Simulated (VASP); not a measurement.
# Ni (Im-3m) in VASP: notebook

Runs on Ni. Level: PBEsol. Tasks: single point.

Program: VASP 6.6.1. These are calculated values, not measurements. Logs are shortened: lines on timing, memory, paths and dates and some standing lists are left out, and cuts for length are marked.

## Step 1: The cell of the first run

Symmetry: Im-3m, No. 229, cubic system. Conventional cell: a = 2.751 Å, b = 2.751 Å, c = 2.751 Å, α = 90.00°, β = 90.00°, γ = 90.00°. Ni (site symmetry m-3m) has 14 Ni at 2.38 to 2.75 Å within 3.1 Å.

## Step 2: Single point, PBEsol

The input, INCAR:

```
SYSTEM = Ni
PREC     = Accurate       ! precision mode
ENCUT    = 520            ! plane-wave cutoff, eV
EDIFF    = 1E-7           ! SCF threshold, eV
ISMEAR   = -1             ! smearing method
SIGMA    = 0.1            ! smearing width, eV
LREAL    = .False.        ! projectors in reciprocal space
LASPH    = .True.         ! aspherical terms in the spheres
NELM     = 80             ! most SCF steps
ALGO     = Normal         ! electronic algorithm
ISIF     = 2              ! what is computed and relaxed
LWAVE    = .False.        ! write WAVECAR
LCHARG   = .False.        ! write CHGCAR
GGA      = PS             ! functional
NBANDS   = 11             ! bands
```

The input, KPOINTS:

```
regular mesh
0
Gamma
  16 16 16
  0 0 0
```

The input, POSCAR:

```
Ni
1.0
   -1.3756716208      1.3756716208      1.3756716208
    1.3756716208     -1.3756716208      1.3756716208
    1.3756716208      1.3756716208     -1.3756716208
Ni
1
Direct
    0.0000000000      0.0000000000      0.0000000000
```

Potentials or basis: VASP PAW PBE potentials, release 64 (Ni).

Command:

```bash
$ cat potpaw_PBE.64/Ni/POTCAR > POTCAR
$ mpirun -np 1 vasp_std > vasp.out
```

OUTCAR:

```text
SYSTEM = Ni
   PREC = Accurate
   ENCUT = 520
   EDIFF = 1E-7
   ISMEAR = -1
   LREAL = .False.
   LASPH = .True.
   NELM = 80
   ISIF = 2
   GGA = PS

 ion  position               nearest neighbor table
   1  0.000  0.000  0.000-

  LATTYP: Found a body centered cubic cell.
 ALAT       =     2.7513432416

  Lattice vectors:

 A1 = (  -1.3756716208,   1.3756716208,   1.3756716208)
 A2 = (   1.3756716208,  -1.3756716208,   1.3756716208)
 A3 = (   1.3756716208,   1.3756716208,  -1.3756716208)

Analysis of symmetry for initial positions (statically):
=====================================================================
 Subroutine PRICEL returns:
 Original cell was already a primitive cell.

 Routine SETGRP: Setting up the symmetry group for a
 body centered cubic supercell.

 Subroutine GETGRP returns: Found 48 space group operations
 (whereof 48 operations were pure point group operations)
 out of a pool of 48 trial point group operations.

The static configuration has the point symmetry O_h .

Analysis of symmetry for dynamics (positions and initial velocities):
=====================================================================
 Subroutine PRICEL returns:
 Original cell was already a primitive cell.

 Routine SETGRP: Setting up the symmetry group for a
 body centered cubic supercell.

 Subroutine GETGRP returns: Found 48 space group operations
 (whereof 48 operations were pure point group operations)
 out of a pool of 48 trial point group operations.

The dynamic configuration has the point symmetry O_h .

 Subroutine INISYM returns: Found 48 space group operations
 (whereof 48 operations are pure point group operations),
 and found     1 'primitive' translations

----------------------------------------------------------------------------------------

                                     Primitive cell

  volume of cell :      10.4137

  direct lattice vectors                    reciprocal lattice vectors
    -1.375671621  1.375671621  1.375671621     0.000000000  0.363458832  0.363458832
     1.375671621 -1.375671621  1.375671621     0.363458832  0.000000000  0.363458832
     1.375671621  1.375671621 -1.375671621     0.363458832  0.363458832  0.000000000

  length of vectors
     2.382733142  2.382733142  2.382733142     0.514008409  0.514008409  0.514008409

  position of ions in fractional coordinates (direct lattice)
     0.000000000  0.000000000  0.000000000

  ion indices of the primitive-cell ions
   primitive index   ion index
                 1           1

----------------------------------------------------------------------------------------

 KPOINTS: regular mesh

Automatic generation of k-mesh.
 Grid dimensions read from file:
 generate k-points for:   16   16   16

 Generating k-lattice:

  Cartesian coordinates                     Fractional coordinates (reciprocal lattice)
     0.000000000  0.022716177  0.022716177     0.062500000  0.000000000  0.000000000
     0.022716177  0.000000000  0.022716177     0.000000000  0.062500000  0.000000000
     0.022716177  0.022716177  0.000000000     0.000000000  0.000000000  0.062500000

  Length of vectors
     0.032125526  0.032125526  0.032125526

  Shift w.r.t. Gamma in fractional coordinates (k-lattice)
     0.000000000  0.000000000  0.000000000

 Subroutine IBZKPT returns following result:
 ===========================================

 Found    145 irreducible k-points:

 Following reciprocal coordinates:
            Coordinates               Weight
  0.000000  0.000000  0.000000      1.000000
  0.062500  0.000000  0.000000     12.000000
  0.125000  0.000000  0.000000     12.000000
  0.187500  0.000000  0.000000     12.000000
  0.250000  0.000000  0.000000     12.000000
  0.312500  0.000000  0.000000     12.000000
[... 16 lines left out ...]
  0.187500  0.187500  0.000000     24.000000
  0.250000  0.187500 -0.000000     48.000000
 [... further k-points ...]
   k-points           NKPTS =    145   k-points in BZ     NKDIM =    145   number of bands    NBANDS=     11
   number of dos      NEDOS =    301   number of ions     NIONS =      1
   total plane-waves  NPLWV =   5832
   dimension x,y,z NGX =    18 NGY =   18 NGZ =   18
   dimension x,y,z NGXF=    36 NGYF=   36 NGZF=   36
   ions per type =               1
   NGX,Y,Z   is equivalent  to a cutoff of  12.56, 12.56, 12.56 a.u.
   NGXF,Y,Z  is equivalent  to a cutoff of  25.12, 25.12, 25.12 a.u.
 SYSTEM =  Ni
   PREC   = accura    normal or accurate (medium, high low for compatibility)
   ISTART =      0    job   : 0-new  1-cont  2-samecut
   ICHARG =      2    charge: 1-file 2-atom 10-const
   ISPIN  =      1    spin polarized calculation?
   LNONCOLLINEAR =      F non collinear calculations
   LSORBIT =      F    spin-orbit coupling
   LASPH  =      T    aspherical Exc in radial PAW
   ENCUT  =  520.0 eV  38.22 Ry    6.18 a.u.   4.43  4.43  4.43*2*pi/ulx,y,z
   NELM   =     80;   NELMIN=  2; NELMDL= -5     # of ELM steps
   EDIFF  = 0.1E-06   stopping-criterion for ELM
   LREAL  =      F    real-space projection
   EDIFFG = 0.1E-05   stopping-criterion for IOM
   NSW    =      0    number of steps for IOM
   IBRION =     -1    ionic relax: 0-MD 1-quasi-New 2-CG
   NFREE  =      0    steps in history (QN), initial steepest desc. (CG)
   ISIF   =      2    stress and relaxation
   ISYM   =      2    0-nonsym 1-usesym 2-fastsym
   POTIM  = 0.5000    time-step for ionic-motion
   TEBEG  =    0.0;   TEEND  =   0.0 temperature during run
   PSTRESS=    0.0 pullay stress
   NELECT =      10.0000    total number of electrons
   NUPDOWN=      -1.0000    fix difference up-down
   EMIN   =  10.00;   EMAX   =-10.00  energy-range for DOS
   EFERMI =   0.00;   METHOD = LEGACY
   ISMEAR =    -1;   SIGMA  =   0.10  broadening in eV -4-tet -1-fermi 0-gaus
   EFERMI_NEDOS =   21; number of points for ismear=-14 and -15
   IALGO  =     38    algorithm
   IMIX   =      4    mixing-type and parameters
     AMIX     =   0.40;   BMIX     =  1.00
     AMIX_MAG =   1.60;   BMIX_MAG =  1.00
  volume/ion in A,a.u.               =      10.41        70.27
  Fermi-wavevector in a.u.,A,eV,Ry     =   1.615127  3.052148 35.492644  2.608636
  Thomas-Fermi vector in A             =   2.709925
   LORBIT       =      0    0 simple, 1 ext, 2 COOP (PROOUT), +10 PAW based schemes
   GGA     = PS    functional components
   LHFCALC =     F    Hartree Fock is set to
   AEXX    =    0.0000 exact exchange contribution
   IVDW    =     0    specifies the selected vdW correction
   LEPSILON=     F    determine dielectric tensor
   LRPA    =     F    only Hartree local field effects (RPA)
 non-spin polarized calculation
  energy-cutoff  :      520.00
  volume of cell :       10.41
 maximum number of plane-waves:       321
 NGX is ok and might be reduce to    18
   NGX =  9   NGY =  9   NGZ =  9

 number of electron      10.0000011 magnetization

 Free energy of the ion-electron system (eV)
  ---------------------------------------------------
  ext. energy  EPLUGINS =         0.00000000
  ---------------------------------------------------
  free energy    TOTEN  =        -6.05662598 eV

  energy without entropy =       -5.98918793  energy(sigma->0) =       -6.02290695

 E-fermi :   9.6343     XC(G=0): -13.6937

 val. band max:        9.6290524078   @ k =   0.3750   0.0000   0.0000
 cond. band min:       9.6360558905   @ k =  -0.3750   0.4375   0.1875
 fundamental gap:      0.0070034827
 Fermi energy:         9.6342727272

 k-point     1 :       0.0000    0.0000    0.0000
  band No.  band energies     occupation
      1       0.4516      2.00000
      2       7.5994      2.00000
      3       7.5994      2.00000
      4       7.5995      2.00000
      5       9.0357      1.99499
      6       9.0357      1.99499
      7      36.5441      0.00000
      8      36.5441      0.00000
      9      36.5441      0.00000
     10      41.7490      0.00000
     11      41.7490      0.00000

 k-point     2 :       0.0625    0.0000    0.0000
  band No.  band energies     occupation
      1       0.6189      2.00000
      2       7.5586      2.00000
      3       7.5957      2.00000
      4       7.6790      2.00000
      5       8.9943      1.99668
      6       9.0389      1.99482
      7      35.2589      0.00000
      8      36.2481      0.00000
      9      36.3509      0.00000
     10      40.6849      0.00000
     11      41.0102      0.00000

 k-point     3 :       0.1250    0.0000    0.0000
  band No.  band energies     occupation
      1       1.1111      2.00000
      2       7.4433      2.00000
      3       7.5724      2.00000
      4       7.9101      2.00000
      5       8.8993      1.99872
      6       9.0494      1.99425
      7      32.4458      0.00000
      8      35.2027      0.00000
      9      35.9008      0.00000
     10      38.5955      0.00000
     11      39.6271      0.00000

 k-point     4 :       0.1875    0.0000    0.0000
  band No.  band energies     occupation
      1       1.8945      2.00000
      2       7.2738      2.00000
      3       7.5108      2.00000
      4       8.2697      2.00000
      5       8.8206      1.99941
      6       9.0690      1.99301
      7      29.1784      0.00000
      8      33.6934      0.00000
      9      35.3970      0.00000
     10      36.3951      0.00000
     11      38.7473      0.00000

 k-point     5 :       0.2500    0.0000    0.0000
  band No.  band energies     occupation
      1       2.8896      2.00000
      2       7.0781      2.00000
      3       7.4517      2.00000
      4       8.7176      1.99979
      5       8.8116      1.99947
      6       9.0984      1.99063
      7      25.8776      0.00000
      8      32.1921      0.00000
      9      34.4278      0.00000
     10      34.9505      0.00000
     11      38.2411      0.00000
[... 211 lines left out ...]
 k-point    21 :       0.3750    0.1250    0.0000
  band No.  band energies     occupation
      1       5.2518      2.00000
      2       6.6597      2.00000
      3       8.0016      2.00000
      4       8.9398      1.99807
      5       9.3936      1.83461
      6      11.3224      0.00000
      7      17.8297      0.00000
      8      25.8943      0.00000
      9      29.9017      0.00000
     10      36.1097      0.00000
     11      41.4690      0.00000

 k-point    22 :       0.4375    0.1250   -0.0000
  band No.  band energies     occupation
      1       5.2990      2.00000
      2       6.6290      2.00000
      3       8.1950      2.00000
      4       8.9541      1.99778
      5       9.4672      1.68331
      6      11.8939      0.00000
      7      16.7504      0.00000
      8      25.7097      0.00000
      9      29.6838      0.00000
     10      36.0654      0.00000
     11      41.4861      0.00000

 k-point    23 :       0.1875    0.1875    0.0000
  band No.  band energies     occupation
      1       4.2590      2.00000
      2       6.9478      2.00000
      3       7.0710      2.00000
      4       8.7269      1.99977
      5       9.2108      1.97145
      6       9.7470      0.48926
      7      24.6743      0.00000
      8      25.4765      0.00000
      9      31.6271      0.00000
     10      37.0302      0.00000
     11      40.5528      0.00000

 k-point    24 :       0.2500    0.1875   -0.0000
  band No.  band energies     occupation
      1       5.0949      2.00000
      2       6.7776      2.00000
      3       7.1161      2.00000
      4       8.7980      1.99953
      5       9.2656      1.95110
      6      10.5839      0.00015
      7      21.9541      0.00000
      8      24.1804      0.00000
      9      30.6386      0.00000
     10      37.1533      0.00000
     11      41.0715      0.00000

 [... further k-points ...]
[... 5 lines left out ...]
  --------------------------------------------------------------------------------------
  -------------------------------------------------------------------------------------
  Total       -0.0001502     -0.0001502     -0.0001502      0.0000000      0.0000000     -0.0000000
  in kB       -0.0231017     -0.0231017     -0.0231017      0.0000000      0.0000000     -0.0000000
  external PRESSURE =      -0.0231017 kB  Pullay stress =       0.0000000 kB

 VOLUME and BASIS-vectors are now :
 -----------------------------------------------------------------------------
  energy-cutoff  :      520.00
  volume of cell :       10.41
      direct lattice vectors                 reciprocal lattice vectors
    -1.375671621  1.375671621  1.375671621     0.000000000  0.363458832  0.363458832
     1.375671621 -1.375671621  1.375671621     0.363458832  0.000000000  0.363458832
     1.375671621  1.375671621 -1.375671621     0.363458832  0.363458832  0.000000000

 POSITION                                       TOTAL-FORCE (eV/Angst)
 -----------------------------------------------------------------------------------
      0.00000      0.00000      0.00000         0.000000     -0.000000      0.000000
 -----------------------------------------------------------------------------------
    total drift:                                0.000000      0.000000      0.000000

  FREE ENERGIE OF THE ION-ELECTRON SYSTEM (eV)
  ---------------------------------------------------
  free  energy   TOTEN  =        -6.0566259805 eV

  energy  without entropy=       -5.9891879275  energy(sigma->0) =       -6.02290695
```

It took 6.3 s on 1 thread of Intel Xeon 6975P-C (Granite Rapids), shared host; peak memory 0.13 GiB.

Results:

```yaml
Free_energy: -6.0566 eV
Pressure: 0.0 GPa
Band_gap_on_the_k_mesh: zero (band 5 reaches 10.04 eV, above the bottom of band 6 at 8.97 eV)
```

Levels at points of the mesh, in eV from the Fermi level:
| k point | band 3 | band 4 | band 5 | band 6 | band 7 | band 8 |
| --- | --- | --- | --- | --- | --- | --- |
| (0.00, 0.00, 0.00) | -2.03 | -2.03 | -0.60 | -0.60 | 26.91 | 26.91 |
| (0.50, 0.00, 0.00) | -0.65 | -0.43 | 0.22 | 0.41 | 7.02 | 19.51 |
| (0.50, 0.50, 0.50) | 0.17 | 0.17 | 0.17 | 10.08 | 10.08 | 10.08 |

Caveat: the PAW data sets were made with another functional, which shifts forces and pressure a little; the run has no spin polarisation.

## Step 3: Single point, PBEsol (volume scaled by 0.88)

The input, INCAR:

```
SYSTEM = Ni
PREC = Accurate
ENCUT = 520
EDIFF = 1E-7
ISMEAR = -1
SIGMA = 0.1
LREAL = .False.
LASPH = .True.
NELM = 80
ALGO = Normal
ISIF = 2
LWAVE = .False.
LCHARG = .False.
GGA = PS
NBANDS = 11
```

The input, KPOINTS:

```
regular mesh
0
Gamma
  18 18 18
  0 0 0
```

The input, POSCAR:

```
Ni
1.0
   -1.3182840642      1.3182840642      1.3182840642
    1.3182840642     -1.3182840642      1.3182840642
    1.3182840642      1.3182840642     -1.3182840642
Ni
1
Direct
    0.0000000000      0.0000000000      0.0000000000
```

Potentials or basis: VASP PAW PBE potentials, release 64 (Ni).

Command:

```bash
$ cat potpaw_PBE.64/Ni/POTCAR > POTCAR
$ mpirun -np 1 vasp_std > vasp.out
```

Run time: 8.3 s. Hardware: 1 thread of Intel Xeon 6975P-C (Granite Rapids), shared host; peak memory 0.13 GiB.

The run converged. Its results:

* Free energy: -5.9241 eV
* Pressure: 38.9 GPa
* Band gap on the k mesh: zero (band 5 reaches 12.18 eV, above the bottom of band 6 at 10.87 eV)

Levels at points of the mesh, in eV from the Fermi level:
```tsv
k point	band 3	band 4	band 5	band 6	band 7	band 8
(0.00, 0.00, 0.00)	-2.45	-2.45	-0.73	-0.73	28.22	28.22
(0.50, 0.00, 0.00)	-0.78	-0.51	0.03	0.51	8.09	20.64
(0.50, 0.50, 0.50)	0.22	0.22	0.22	10.91	10.91	10.91
```

Caveat: the PAW data sets were made with another functional, which shifts forces and pressure a little; the run has no spin polarisation.

## Step 4: Single point, PBEsol (volume scaled by 0.92)

The input, INCAR:

```
SYSTEM = Ni
PREC = Accurate ; ENCUT = 520
EDIFF = 1E-6 ; ISMEAR = -1
SIGMA = 0.1 ; LREAL = .FALSE.
LASPH = .TRUE. ; NELM = 60
ALGO = Normal ; ISIF = 2
LWAVE = .FALSE. ; LCHARG = .TRUE.
GGA = PS ; LELF = .TRUE.
LVHAR = .TRUE. ; NBANDS = 11
```

The input, KPOINTS:

```
regular mesh
0
G
  18 18 18
  0 0 0
```

The input, POSCAR:

```
Ni
1.0
   -1.3379628470      1.3379628470      1.3379628470
    1.3379628470     -1.3379628470      1.3379628470
    1.3379628470      1.3379628470     -1.3379628470
Ni
1
Direct
    0.0000000000      0.0000000000      0.0000000000
```

Command:

```bash
$ cat potpaw_PBE.64/Ni/POTCAR > POTCAR
$ mpirun -np 1 vasp_std > vasp.out
```

Run time: 7.7 s. Hardware: 1 thread of Intel Xeon 6975P-C (Granite Rapids), shared host; peak memory 0.13 GiB.

Results (log left out):

```yaml
Free_energy: -6.0035 eV
Pressure: 22.8 GPa
Band_gap_on_the_k_mesh: zero (band 5 reaches 11.40 eV, above the bottom of band 6 at 10.18 eV)
```

Levels at points of the mesh, in eV from the Fermi level:
| k point | band 3 | band 4 | band 5 | band 6 | band 7 | band 8 |
| --- | --- | --- | --- | --- | --- | --- |
| (0.00, 0.00, 0.00) | -2.29 | -2.29 | -0.68 | -0.68 | 27.77 | 27.77 |
| (0.50, 0.00, 0.00) | -0.73 | -0.48 | 0.10 | 0.48 | 7.71 | 20.25 |
| (0.50, 0.50, 0.50) | 0.20 | 0.20 | 0.20 | 10.61 | 10.61 | 10.61 |

Caveat: the PAW data sets were made with another functional, which shifts forces and pressure a little; the run has no spin polarisation.

(Part 1 of 2 ends here.)
